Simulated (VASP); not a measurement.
# ScMo (Pm-3m) in VASP: notebook

ScMo is run at these levels: PBE; tasks: single point.

All numbers are computed with VASP 6.6.1; they aren't measurements. Logs are shortened: lines on timing, memory, paths and dates and some standing lists are left out, and cuts for length are marked.

## 1. The cell of the first run

The structure is cubic, space group Pm-3m (No. 221). The conventional cell has a = 3.269 Å, b = 3.269 Å, c = 3.269 Å, α = 90.00°, β = 90.00°, γ = 90.00°. Sc (site symmetry m-3m) has 8 Mo at 2.83 Å and 6 Sc at 3.27 Å within 3.7 Å. Within 3.7 Å of Mo (site symmetry m-3m) lie 8 Sc at 2.83 Å and 6 Mo at 3.27 Å.

## 2. Single point, PBE

INCAR reads:

```
SYSTEM = ScMo
ALGO = Normal ; EDIFF = 1E-6
ENCUT = 500 ; GGA = PE
GGA_COMPAT = .FALSE. ; ISIF = 2
ISMEAR = 0 ; LASPH = .TRUE.
LCHARG = .TRUE. ; LELF = .TRUE.
LREAL = .FALSE. ; LVHAR = .TRUE.
LWAVE = .FALSE. ; NBANDS = 20
NELM = 120 ; PREC = Accurate
SIGMA = 0.1
```

KPOINTS reads:

```
k-points
0
G
  6 6 6
  0 0 0
```

POSCAR reads:

```
ScMo
1.0
    3.2694338524      0.0000000000      0.0000000000
    0.0000000000      3.2694338524      0.0000000000
    0.0000000000      0.0000000000      3.2694338524
Sc Mo
1 1
Direct
    0.0000000000      0.0000000000      0.0000000000
    0.5000000000      0.5000000000      0.5000000000
```

Potentials or basis: VASP PAW PBE potentials, release 64 (Sc_sv, Mo_sv).

Started as:

```sh
cat potpaw_PBE.64/Sc_sv/POTCAR potpaw_PBE.64/Mo_sv/POTCAR > POTCAR
mpirun -np 1 vasp_std > vasp.out
```

OUTCAR:

```text
SYSTEM = ScMo
   EDIFF = 1E-6
   ENCUT = 500
   GGA = PE
   ISIF = 2
   ISMEAR = 0
   LASPH = .TRUE.
   LREAL = .FALSE.
   NELM = 120
   PREC = Accurate

 ion  position               nearest neighbor table
   1  0.000  0.000  0.000-   2 2.83   2 2.83   2 2.83   2 2.83   2 2.83   2 2.83   2 2.83   2 2.83

   2  0.500  0.500  0.500-   1 2.83   1 2.83   1 2.83   1 2.83   1 2.83   1 2.83   1 2.83   1 2.83

  LATTYP: Found a simple cubic cell.
 ALAT       =     3.2694338524

  Lattice vectors:

 A1 = (   3.2694338524,   0.0000000000,   0.0000000000)
 A2 = (   0.0000000000,   3.2694338524,   0.0000000000)
 A3 = (   0.0000000000,   0.0000000000,   3.2694338524)

Analysis of symmetry for initial positions (statically):
=====================================================================
 Subroutine PRICEL returns:
 Original cell was already a primitive cell.

 Routine SETGRP: Setting up the symmetry group for a
 simple cubic supercell.

 Subroutine GETGRP returns: Found 48 space group operations
 (whereof 48 operations were pure point group operations)
 out of a pool of 48 trial point group operations.

The static configuration has the point symmetry O_h .

Analysis of symmetry for dynamics (positions and initial velocities):
=====================================================================
 Subroutine PRICEL returns:
 Original cell was already a primitive cell.

 Routine SETGRP: Setting up the symmetry group for a
 simple cubic supercell.

 Subroutine GETGRP returns: Found 48 space group operations
 (whereof 48 operations were pure point group operations)
 out of a pool of 48 trial point group operations.

The dynamic configuration has the point symmetry O_h .

 Subroutine INISYM returns: Found 48 space group operations
 (whereof 48 operations are pure point group operations),
 and found     1 'primitive' translations

----------------------------------------------------------------------------------------

                                     Primitive cell

  volume of cell :      34.9476

  direct lattice vectors                    reciprocal lattice vectors
     3.269433852  0.000000000  0.000000000     0.305863353  0.000000000  0.000000000
     0.000000000  3.269433852  0.000000000     0.000000000  0.305863353  0.000000000
     0.000000000  0.000000000  3.269433852     0.000000000  0.000000000  0.305863353

  length of vectors
     3.269433852  3.269433852  3.269433852     0.305863353  0.305863353  0.305863353

  position of ions in fractional coordinates (direct lattice)
     0.000000000  0.000000000  0.000000000
     0.500000000  0.500000000  0.500000000

  ion indices of the primitive-cell ions
   primitive index   ion index
                 1           1
                 2           2

----------------------------------------------------------------------------------------

 KPOINTS: k-points

Automatic generation of k-mesh.
 Grid dimensions read from file:
 generate k-points for:    6    6    6

 Generating k-lattice:

  Cartesian coordinates                     Fractional coordinates (reciprocal lattice)
     0.050977225  0.000000000  0.000000000     0.166666667  0.000000000  0.000000000
     0.000000000  0.050977225  0.000000000     0.000000000  0.166666667  0.000000000
     0.000000000  0.000000000  0.050977225     0.000000000  0.000000000  0.166666667

  Length of vectors
     0.050977225  0.050977225  0.050977225

  Shift w.r.t. Gamma in fractional coordinates (k-lattice)
     0.000000000  0.000000000  0.000000000

 Subroutine IBZKPT returns following result:
 ===========================================

 Found     20 irreducible k-points:

 Following reciprocal coordinates:
            Coordinates               Weight
  0.000000  0.000000  0.000000      1.000000
  0.166667  0.000000  0.000000      6.000000
  0.333333  0.000000  0.000000      6.000000
  0.500000  0.000000  0.000000      3.000000
  0.166667  0.166667  0.000000     12.000000
  0.333333  0.166667  0.000000     24.000000
[... 12 lines left out ...]
  0.500000  0.500000  0.333333      6.000000
  0.500000  0.500000  0.500000      1.000000
   k-points           NKPTS =     20   k-points in BZ     NKDIM =     20   number of bands    NBANDS=     20
   number of dos      NEDOS =    301   number of ions     NIONS =      2
   total plane-waves  NPLWV =  13824
   dimension x,y,z NGX =    24 NGY =   24 NGZ =   24
   dimension x,y,z NGXF=    48 NGYF=   48 NGZF=   48
   ions per type =               1   1
   NGX,Y,Z   is equivalent  to a cutoff of  12.20, 12.20, 12.20 a.u.
   NGXF,Y,Z  is equivalent  to a cutoff of  24.41, 24.41, 24.41 a.u.
 SYSTEM =  ScMo
   PREC   = accura    normal or accurate (medium, high low for compatibility)
   ISTART =      0    job   : 0-new  1-cont  2-samecut
   ICHARG =      2    charge: 1-file 2-atom 10-const
   ISPIN  =      1    spin polarized calculation?
   LNONCOLLINEAR =      F non collinear calculations
   LSORBIT =      F    spin-orbit coupling
   LASPH  =      T    aspherical Exc in radial PAW
   ENCUT  =  500.0 eV  36.75 Ry    6.06 a.u.   5.96  5.96  5.96*2*pi/ulx,y,z
   NELM   =    120;   NELMIN=  2; NELMDL= -5     # of ELM steps
   EDIFF  = 0.1E-05   stopping-criterion for ELM
   LREAL  =      F    real-space projection
[... 7 lines left out ...]
   TEBEG  =    0.0;   TEEND  =   0.0 temperature during run
   PSTRESS=    0.0 pullay stress
   NELECT =      25.0000    total number of electrons
   NUPDOWN=      -1.0000    fix difference up-down
   EMIN   =  10.00;   EMAX   =-10.00  energy-range for DOS
   EFERMI =   0.00;   METHOD = LEGACY
   ISMEAR =     0;   SIGMA  =   0.10  broadening in eV -4-tet -1-fermi 0-gaus
   EFERMI_NEDOS =   21; number of points for ismear=-14 and -15
   IALGO  =     38    algorithm
   IMIX   =      4    mixing-type and parameters
     AMIX     =   0.40;   BMIX     =  1.00
     AMIX_MAG =   1.60;   BMIX_MAG =  1.00
  volume/ion in A,a.u.               =      17.47       117.92
  Fermi-wavevector in a.u.,A,eV,Ry     =   1.464139  2.766821 29.166846  2.143703
  Thomas-Fermi vector in A             =   2.580150
   LORBIT       =      0    0 simple, 1 ext, 2 COOP (PROOUT), +10 PAW based schemes
   GGA     = PE    functional components
   LHFCALC =     F    Hartree Fock is set to
   AEXX    =    0.0000 exact exchange contribution
   IVDW    =     0    specifies the selected vdW correction
   LEPSILON=     F    determine dielectric tensor
   LRPA    =     F    only Hartree local field effects (RPA)
 non-spin polarized calculation
 Gauss-broadening in eV      SIGMA  =   0.10
  energy-cutoff  :      500.00
  volume of cell :       34.95
 maximum number of plane-waves:       912
 NGX is ok and might be reduce to    24

 number of electron      24.9999993 magnetization

 Free energy of the ion-electron system (eV)
  ---------------------------------------------------
  ext. energy  EPLUGINS =         0.00000000
  ---------------------------------------------------
  free energy    TOTEN  =       -16.32400610 eV

  energy without entropy =      -16.29673659  energy(sigma->0) =      -16.31037134

 E-fermi :   7.8754     XC(G=0): -12.0379

 val. band max:        7.8550891423   @ k =   0.1667   0.1667   0.1667
 cond. band min:       7.8962989067   @ k =   0.3333   0.1667   0.0000
 fundamental gap:      0.0412097643
 Fermi energy:         7.8753640194

 k-point     1 :       0.0000    0.0000    0.0000
  band No.  band energies     occupation
      1     -52.1988      2.00000
      2     -40.1685      2.00000
      3     -26.2501      2.00000
      4     -26.2501      2.00000
      5     -26.2501      2.00000
      6     -18.7508      2.00000
[... 12 lines left out ...]
     19      13.4577      0.00000
     20      17.0773      0.00000

 k-point     2 :       0.1667    0.0000    0.0000
  band No.  band energies     occupation
      1     -52.1953      2.00000
      2     -40.1647      2.00000
      3     -26.2907      2.00000
      4     -26.2435      2.00000
      5     -26.2435      2.00000
      6     -18.8205      2.00000
[... 12 lines left out ...]
     19      13.1395      0.00000
     20      15.7378      0.00000

 k-point     3 :       0.3333    0.0000    0.0000
  band No.  band energies     occupation
      1     -52.1882      2.00000
      2     -40.1571      2.00000
      3     -26.3709      2.00000
      4     -26.2303      2.00000
      5     -26.2303      2.00000
      6     -18.9573      2.00000
[... 12 lines left out ...]
     19      12.4212      0.00000
     20      13.8703      0.00000

 k-point     4 :       0.5000    0.0000    0.0000
  band No.  band energies     occupation
      1     -52.1847      2.00000
      2     -40.1534      2.00000
      3     -26.4106      2.00000
      4     -26.2237      2.00000
      5     -26.2237      2.00000
      6     -19.0245      2.00000
[... 12 lines left out ...]
     19      11.9785      0.00000
     20      13.5080      0.00000

 k-point     5 :       0.1667    0.1667    0.0000
  band No.  band energies     occupation
      1     -52.1918      2.00000
      2     -40.1603      2.00000
      3     -26.2942      2.00000
      4     -26.2793      2.00000
      5     -26.2375      2.00000
      6     -18.8338      2.00000
[... 12 lines left out ...]
     19      13.5532      0.00000
     20      16.4364      0.00000

 k-point     6 :       0.3333    0.1667    0.0000
  band No.  band energies     occupation
      1     -52.1849      2.00000
      2     -40.1515      2.00000
      3     -26.3728      2.00000
      4     -26.2784      2.00000
      5     -26.2254      2.00000
      6     -18.9430      2.00000
[... 12 lines left out ...]
     19      13.1738      0.00000
     20      14.4543      0.00000

 k-point     7 :       0.5000    0.1667    0.0000
  band No.  band energies     occupation
      1     -52.1814      2.00000
      2     -40.1471      2.00000
      3     -26.4144      2.00000
      4     -26.2751      2.00000
      5     -26.2194      2.00000
      6     -19.0018      2.00000
[... 12 lines left out ...]
     19      12.5348      0.00000
     20      13.5268      0.00000
[... 185 lines left out ...]
 k-point    16 :       0.5000    0.5000    0.1667
  band No.  band energies     occupation
      1     -52.1686      2.00000
      2     -40.1229      2.00000
      3     -26.4159      2.00000
      4     -26.4159      2.00000
      5     -26.2513      2.00000
      6     -18.9453      2.00000
[... 12 lines left out ...]
     19      14.8831      0.00000
     20      14.8831      0.00000

 k-point    17 :       0.3333    0.3333    0.3333
  band No.  band energies     occupation
      1     -52.1687      2.00000
      2     -40.1233      2.00000
      3     -26.3593      2.00000
      4     -26.3541      2.00000
      5     -26.3541      2.00000
      6     -18.9140      2.00000
[... 12 lines left out ...]
     19      14.7407      0.00000
     20      17.9329      0.00000

 k-point    18 :       0.5000    0.3333    0.3333
  band No.  band energies     occupation
      1     -52.1655      2.00000
      2     -40.1176      2.00000
      3     -26.4018      2.00000
      4     -26.3543      2.00000
      5     -26.3447      2.00000
      6     -18.9629      2.00000
[... 12 lines left out ...]
     19      16.0655      0.00000
     20      16.1320      0.00000

 k-point    19 :       0.5000    0.5000    0.3333
  band No.  band energies     occupation
      1     -52.1624      2.00000
      2     -40.1120      2.00000
      3     -26.3951      2.00000
      4     -26.3951      2.00000
      5     -26.3405      2.00000
      6     -18.9649      2.00000
[... 12 lines left out ...]
     19      16.8518      0.00000
     20      16.8518      0.00000

 k-point    20 :       0.5000    0.5000    0.5000
  band No.  band energies     occupation
      1     -52.1592      2.00000
      2     -40.1065      2.00000
      3     -26.3846      2.00000
      4     -26.3846      2.00000
      5     -26.3846      2.00000
      6     -18.9749      2.00000
[... 12 lines left out ...]
     19      17.3785      0.00000
     20      18.4417      0.00000

------------------------ aborting loop because EDIFF is reached ----------------------------------------

  FORCE on cell =-STRESS in cart. coord.  units (eV):
  Direction    XX          YY          ZZ          XY          YZ          ZX
  --------------------------------------------------------------------------------------
  -------------------------------------------------------------------------------------
  Total        1.3716110      1.3716110      1.3716110     -0.0000000      0.0000000      0.0000000
  in kB       62.8816401     62.8816401     62.8816401     -0.0000000      0.0000000      0.0000000
  external PRESSURE =      62.8816401 kB  Pullay stress =       0.0000000 kB

 VOLUME and BASIS-vectors are now :
 -----------------------------------------------------------------------------
  energy-cutoff  :      500.00
  volume of cell :       34.95
      direct lattice vectors                 reciprocal lattice vectors
     3.269433852  0.000000000  0.000000000     0.305863353  0.000000000  0.000000000
     0.000000000  3.269433852  0.000000000     0.000000000  0.305863353  0.000000000
     0.000000000  0.000000000  3.269433852     0.000000000  0.000000000  0.305863353

 POSITION                                       TOTAL-FORCE (eV/Angst)
 -----------------------------------------------------------------------------------
      0.00000      0.00000      0.00000         0.000000      0.000000      0.000000
      1.63472      1.63472      1.63472         0.000000      0.000000      0.000000
 -----------------------------------------------------------------------------------
    total drift:                                0.000000      0.000000     -0.000000

  FREE ENERGIE OF THE ION-ELECTRON SYSTEM (eV)
  ---------------------------------------------------
  free  energy   TOTEN  =       -16.3240060997 eV

  energy  without entropy=      -16.2967365869  energy(sigma->0) =      -16.31037134
```

It took 8.2 s on 1 thread of Intel Xeon 8481C, shared host; peak memory 0.14 GiB.

What came out:

| Property | Result |
| --- | --- |
| Free energy | -16.3240 eV |
| Pressure | 6.3 GPa |
| Band gap on the k mesh | zero (an odd number of electrons rules out a gap without spin polarisation) |

Caveat: the cell stands under pressure.

## 3. Single point, PBE

This run uses another cell than the first one, of 18.24 Å³/atom.

INCAR reads:

```
PREC     = Accurate       # precision mode
ENCUT    = 500            # plane-wave cutoff, eV
EDIFF    = 1E-6           # SCF threshold, eV
ISMEAR   = 0              # smearing method
SIGMA    = 0.1            # smearing width, eV
LREAL    = F              # projectors in reciprocal space
LASPH    = T              # aspherical terms in the spheres
NELM     = 120            # most SCF steps
ALGO     = Normal         # electronic algorithm
ISIF     = 2              # what is computed and relaxed
LWAVE    = F              # write WAVECAR
LCHARG   = F              # write CHGCAR
GGA      = PE             # functional
NBANDS   = 20             # bands
GGA_COMPAT= F
```

KPOINTS reads:

```
Automatic mesh
0
Gamma
  16 16 16
```

POSCAR reads:

```
ScMo
1.0
    3.3167004245      0.0000000000      0.0000000000
    0.0000000000      3.3167004245      0.0000000000
    0.0000000000      0.0000000000      3.3167004245
Sc Mo
1 1
Direct
    0.0000000000      0.0000000000      0.0000000000
    0.5000000000      0.5000000000      0.5000000000
```

Potentials or basis: VASP PAW PBE potentials, release 64 (Sc_sv, Mo_sv).

Started as:

```sh
cat potpaw_PBE.64/Sc_sv/POTCAR potpaw_PBE.64/Mo_sv/POTCAR > POTCAR
mpirun -np 1 vasp_std > vasp.out
```

Wall time 50 s (1 thread of Intel Xeon (Emerald Rapids), shared host); peak memory 0.23 GiB.

It converged, with:

| Item | Value |
| --- | --- |
| Free energy | -16.4059 eV |
| Pressure | 0.3 GPa |
| Band gap on the k mesh | zero (an odd number of electrons rules out a gap without spin polarisation) |

Levels at points of the mesh, in eV from the Fermi level:
| k point | band 9 | band 10 | band 11 | band 12 | band 13 | band 14 | band 15 | band 16 |
| --- | --- | --- | --- | --- | --- | --- | --- | --- |
| (0.00, 0.00, 0.00) | -5.68 | -2.88 | -2.88 | 0.61 | 0.61 | 0.61 | 3.51 | 3.51 |
| (0.50, 0.00, 0.00) | -2.87 | -1.87 | -1.41 | 0.24 | 0.24 | 0.92 | 1.51 | 2.51 |
| (0.50, 0.50, 0.00) | -3.08 | -2.91 | -0.98 | -0.98 | 1.81 | 1.81 | 2.60 | 2.85 |
| (0.50, 0.50, 0.50) | -1.56 | -1.56 | -1.56 | 0.24 | 0.24 | 0.24 | 2.69 | 2.69 |

The gap in the log of VASP goes by the Fermi energy; the results here count the filled bands.